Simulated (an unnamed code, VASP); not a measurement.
# Two plane-wave programs on BaTiO3

```
Ba O Ti
1.0
     4.01945    0.00000    0.00000
     0.00000    4.01945    0.00000
     0.00000    0.00000    4.01945
Ba O Ti
1 3 1
Cartesian
  0.0000 0.0000 0.0000
  2.0097 2.0097 0.0000
  0.0000 2.0097 2.0097
  2.0097 0.0000 2.0097
  2.0097 2.0097 2.0097
```

Alike in both runs: task single point; functional PBE; k mesh 4 × 4 × 4; occupations gaussian, width 0.1 eV; no spin polarisation.

```csv
,VASP,unnamed code
version,VASP 6.6.1,unnamed code
potentials or method,"VASP PAW PBE potentials, release 64 (Ba_sv, O_h, Ti_sv)","scalar-relativistic, plane waves, PAW"
plane-wave cutoff (eV),1340,420
valence electrons in the cell,40,40
```

|  | VASP | unnamed code | unnamed code less VASP |
| --- | --- | --- | --- |
| gap on the k mesh at the Fermi level (eV) | 1.71 | 1.77 | +0.064 |
| least direct gap on the mesh (eV) | 1.86 | 1.88 | +0.022 |
| pressure (GPa) | 1.6 | 0.0 | -1.52 |

Neither program's run includes spin-orbit coupling.

Time and hardware:

- unnamed code: 0.78 s of wall time on 2 threads of an AMD EPYC 7R13 (Zen 3), started by `dft run input.yaml --threads 2 --pin off --max-ram 32768MiB --backend cpu --events-out ev --progress --plain --runs-dir out`.

Each run was timed once on a shared host, so it is rough. A time includes anything else that the run computed. The unnamed code was a development build. These times show the scale of the cost.
